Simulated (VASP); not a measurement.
# TaN (P-62m) in VASP: single point with r2SCAN

Aim: the single point of TaN with r2SCAN.

Everything below comes from runs of VASP 6.6.1. Logs are shortened: lines on timing, memory, paths and dates and some standing lists are left out, and cuts for length are marked.

**1. The cell of the first run**

The structure is hexagonal, space group P-62m (No. 189). The conventional cell has a = 5.202 Å, b = 5.202 Å, c = 2.909 Å, α = 90.00°, β = 90.00°, γ = 120.00°. Within 3.1 Å of Ta (site symmetry -6) lie 6 N at 2.16 Å and 5 Ta at 2.91 to 3.00 Å. Within 2.7 Å of Ta (site symmetry -62m) lie 3 N at 2.04 Å. N (site symmetry m2m) has 5 Ta at 2.04 to 2.16 Å and 6 N at 2.78 to 2.91 Å within 3.0 Å.

**2. Single point, r2SCAN**

File POSCAR:

```
TaN
1.0
    5.2016250708      0.0000000000      0.0000000000
   -2.6008125354      4.5047394523      0.0000000000
    0.0000000000      0.0000000000      2.9090407472
Ta N
3 3
Direct
    0.3333333333      0.6666666667      0.5000000000
    0.6666666667      0.3333333333      0.5000000000
    0.0000000000      0.0000000000      0.0000000000
    0.3923332694      0.0000000000      0.0000000000
    0.6076667306      0.6076667306      0.0000000000
    0.0000000000      0.3923332694      0.0000000000
```

File INCAR.step1:

```
SYSTEM = TaN
PREC = Accurate
ENCUT = 770
ISMEAR = -1
SIGMA = 0.15
LREAL = .FALSE.
LASPH = .TRUE.
NELM = 120
NBANDS = 36
GGA = PE
ALGO = Normal
EDIFF = 1E-5
LWAVE = .TRUE.
LCHARG = .FALSE.
GGA_COMPAT = .FALSE.
```

File INCAR.step2:

```
SYSTEM = TaN
PREC = Accurate
ENCUT = 770
EDIFF = 1E-6
ISMEAR = -1
SIGMA = 0.15
LREAL = .FALSE.
LASPH = .TRUE.
NELM = 120
ALGO = Normal
ISIF = 2
LWAVE = .FALSE.
LCHARG = .TRUE.
METAGGA = R2SCAN
LMIXTAU = .TRUE.
LELF = .TRUE.
LVHAR = .TRUE.
NBANDS = 36
ISTART = 1
GGA_COMPAT = .FALSE.
```

File KPOINTS:

```
regular mesh
0
G
  6 6 9
  0 0 0
```

Potentials or basis: VASP PAW PBE potentials, release 64 (Ta_sv_GW, N).

Command:

```sh
> cat potpaw_PBE.64/Ta_sv_GW/POTCAR potpaw_PBE.64/N/POTCAR > POTCAR
> cp INCAR.step1 INCAR
> mpirun -np 1 vasp_std > vasp.out
> cp INCAR.step2 INCAR
> mpirun -np 1 vasp_std > vasp.out
```

OUTCAR:

```text
SYSTEM = TaN
   PREC = Accurate
   ENCUT = 770
   EDIFF = 1E-6
   ISMEAR = -1
   LREAL = .FALSE.
   LASPH = .TRUE.
   NELM = 120
   ISIF = 2
   METAGGA = R2SCAN
   ISTART = 1

 ion  position               nearest neighbor table
   1  0.333  0.667  0.500-   4 2.16   4 2.16   6 2.16   6 2.16   5 2.16   5 2.16   2 3.00   2 3.00
                             2 3.00
   2  0.667  0.333  0.500-   6 2.16   6 2.16   4 2.16   4 2.16   5 2.16   5 2.16   1 3.00   1 3.00
                             1 3.00
   3  0.000  0.000  0.000-   4 2.04   5 2.04   6 2.04
   4  0.392  0.000  0.000-   3 2.04   1 2.16   1 2.16   2 2.16   2 2.16
   5  0.608  0.608  0.000-   3 2.04   1 2.16   1 2.16   2 2.16   2 2.16
   6  0.000  0.392  0.000-   3 2.04   2 2.16   2 2.16   1 2.16   1 2.16

  LATTYP: Found a hexagonal cell.
 ALAT       =     5.2016250708
 C/A-ratio  =     0.5592561378

  Lattice vectors:

 A1 = (   5.2016250708,   0.0000000000,   0.0000000000)
 A2 = (  -2.6008125354,   4.5047394523,   0.0000000000)
 A3 = (   0.0000000000,   0.0000000000,   2.9090407472)

Analysis of symmetry for initial positions (statically):
=====================================================================
 Subroutine PRICEL returns:
 Original cell was already a primitive cell.

 Routine SETGRP: Setting up the symmetry group for a
 hexagonal supercell.

 Subroutine GETGRP returns: Found 12 space group operations
 (whereof 12 operations were pure point group operations)
 out of a pool of 24 trial point group operations.

The static configuration has the point symmetry D_3h.

Analysis of symmetry for dynamics (positions and initial velocities):
=====================================================================
 Subroutine PRICEL returns:
 Original cell was already a primitive cell.

 Routine SETGRP: Setting up the symmetry group for a
 hexagonal supercell.

 Subroutine GETGRP returns: Found 12 space group operations
 (whereof 12 operations were pure point group operations)
 out of a pool of 24 trial point group operations.

The dynamic configuration has the point symmetry D_3h.

 Subroutine INISYM returns: Found 12 space group operations
 (whereof 12 operations are pure point group operations),
 and found     1 'primitive' translations

----------------------------------------------------------------------------------------

[... 101 lines left out ...]
   LREAL  =      F    real-space projection
   EDIFFG = 0.1E-04   stopping-criterion for IOM
   NSW    =      0    number of steps for IOM
   IBRION =     -1    ionic relax: 0-MD 1-quasi-New 2-CG
   NFREE  =      0    steps in history (QN), initial steepest desc. (CG)
   ISIF   =      2    stress and relaxation
   ISYM   =      2    0-nonsym 1-usesym 2-fastsym
   POTIM  = 0.5000    time-step for ionic-motion
   TEBEG  =    0.0;   TEEND  =   0.0 temperature during run
   PSTRESS=    0.0 pullay stress
   NELECT =      54.0000    total number of electrons
   NUPDOWN=      -1.0000    fix difference up-down
   EMIN   =  10.00;   EMAX   =-10.00  energy-range for DOS
   EFERMI =   0.00;   METHOD = LEGACY
   ISMEAR =    -1;   SIGMA  =   0.15  broadening in eV -4-tet -1-fermi 0-gaus
   EFERMI_NEDOS =   21; number of points for ismear=-14 and -15
   IALGO  =     38    algorithm
   IMIX   =      4    mixing-type and parameters
     AMIX     =   0.40;   BMIX     =  1.00
     AMIX_MAG =   1.60;   BMIX_MAG =  1.00
  volume/ion in A,a.u.               =      11.36        76.67
  Fermi-wavevector in a.u.,A,eV,Ry     =   1.514793  2.862543 31.219892  2.294597
  Thomas-Fermi vector in A             =   2.624403
   LORBIT       =      0    0 simple, 1 ext, 2 COOP (PROOUT), +10 PAW based schemes
   METAGGA = R2SCAN    functional components
   LHFCALC =     F    Hartree Fock is set to
   AEXX    =    0.0000 exact exchange contribution
   IVDW    =     0    specifies the selected vdW correction
   LEPSILON=     F    determine dielectric tensor
   LRPA    =     F    only Hartree local field effects (RPA)
 non-spin polarized calculation
  energy-cutoff  :      770.00
  volume of cell :       68.16
 maximum number of plane-waves:      3343
 NGX is ok and might be reduce to    48

 number of electron      54.0000000 magnetization

 Free energy of the ion-electron system (eV)
  ---------------------------------------------------
  ext. energy  EPLUGINS =         0.00000000
  ---------------------------------------------------
  free energy    TOTEN  =      -188.99619128 eV

  energy without entropy =     -188.94651051  energy(sigma->0) =     -188.97135089

 E-fermi :  12.2520     XC(G=0): -14.2604

 val. band max:       12.2438635301   @ k =   0.0000   0.0000   0.2222
 cond. band min:      12.2900473115   @ k =   0.1667   0.0000   0.2222
 fundamental gap:      0.0461837814
 Fermi energy:        12.2519572886

 k-point     1 :       0.0000    0.0000    0.0000
  band No.  band energies     occupation
      1     -59.2603      2.00000
      2     -59.2135      2.00000
      3     -58.5669      2.00000
      4     -25.2978      2.00000
      5     -25.2978      2.00000
      6     -24.9318      2.00000
[... 925 lines left out ...]
     35      16.1250      0.00000
     36      17.6296      0.00000

 [... further k-points ...]

------------------------ aborting loop because EDIFF is reached ----------------------------------------

  FORCE on cell =-STRESS in cart. coord.  units (eV):
  Direction    XX          YY          ZZ          XY          YZ          ZX
  --------------------------------------------------------------------------------------
  -------------------------------------------------------------------------------------
  Total        0.0824639      0.0824639      0.0295511      0.0000000      0.0000000      0.0000000
  in kB        1.9382778      1.9382778      0.6945859      0.0000000      0.0000000      0.0000000
  external PRESSURE =       1.5237139 kB  Pullay stress =       0.0000000 kB

 VOLUME and BASIS-vectors are now :
 -----------------------------------------------------------------------------
  energy-cutoff  :      770.00
  volume of cell :       68.16
      direct lattice vectors                 reciprocal lattice vectors
     5.201625071  0.000000000  0.000000000     0.192247612  0.110994211  0.000000000
    -2.600812535  4.504739452  0.000000000     0.000000000  0.221988421  0.000000000
     0.000000000  0.000000000  2.909040747     0.000000000  0.000000000  0.343755927

 POSITION                                       TOTAL-FORCE (eV/Angst)
 -----------------------------------------------------------------------------------
     -0.00000      3.00316      1.45452         0.000000      0.000000      0.000000
      2.60081      1.50158      1.45452         0.000000      0.000000      0.000000
      0.00000      0.00000      0.00000         0.000000     -0.000000      0.000000
      2.04077      0.00000      0.00000         0.010942      0.000000     -0.000000
      1.58043      2.73738      0.00000        -0.005471     -0.009476     -0.000000
     -1.02039      1.76736      0.00000        -0.005471      0.009476      0.000000
 -----------------------------------------------------------------------------------
    total drift:                               -0.000001     -0.000001      0.000000

  FREE ENERGIE OF THE ION-ELECTRON SYSTEM (eV)
  ---------------------------------------------------
  free  energy   TOTEN  =      -188.9961912758 eV

  energy  without entropy=     -188.9465105054  energy(sigma->0) =     -188.97135089
```

OSZICAR.step1:

```text
N       E                     dE             d eps       ncg     rms          rms(c)
DAV:   1     0.574532572674E+03    0.57453E+03   -0.41383E+04  2520   0.209E+03
DAV:   2    -0.425601337379E+02   -0.61709E+03   -0.60039E+03  3128   0.506E+02
DAV:   3    -0.872497907948E+02   -0.44690E+02   -0.44292E+02  3372   0.153E+02
DAV:   4    -0.885917014063E+02   -0.13419E+01   -0.13393E+01  3520   0.229E+01
[... 11 lines left out ...]
DAV:  16    -0.750875275638E+02   -0.12809E-02   -0.55719E-03  3728   0.360E-01    0.134E+01
DAV:  17    -0.750870228816E+02    0.50468E-03   -0.77358E-04  2928   0.220E-01    0.563E+00
DAV:  18    -0.750864643552E+02    0.55853E-03   -0.30039E-03  3276   0.256E-01    0.690E-01
DAV:  19    -0.750864685532E+02   -0.41980E-05   -0.12445E-04  2840   0.693E-02    0.102E+00
DAV:  20    -0.750864702942E+02   -0.17410E-05   -0.86672E-06  1632   0.227E-02
   1 F= -.75086470E+02 E0= -.75058401E+02  d E =-.561392E-01
```

It took 5.4 min on 1 thread of Intel Xeon Platinum 8488C (Sapphire Rapids), shared host; peak memory 0.34 GiB.

Results:

```
Free energy            : -188.9962 eV
Pressure               : 0.2 GPa
Largest force          : 0.011 eV/Å
Band gap on the k mesh : zero (bands 27 and 28 overlap by 3.13 eV)
```

Forces in eV/Å, atoms in the order of the input:
```
Ta   0.000  0.000  0.000
Ta   0.000  0.000  0.000
Ta   0.000  0.000  0.000
N    0.011  0.000  0.000
N   -0.005 -0.009  0.000
N   -0.005  0.009  0.000
```

Stress tensor (GPa, compression positive):
```
0.19 0.00 0.00
0.00 0.19 0.00
0.00 0.00 0.07
```

Caveat: the PAW data sets were made with another functional, which shifts forces and pressure a little; spin-orbit coupling is left out, which moves the levels of the heavy elements.

The gap in the log of VASP goes by the Fermi energy; the results here count the filled bands.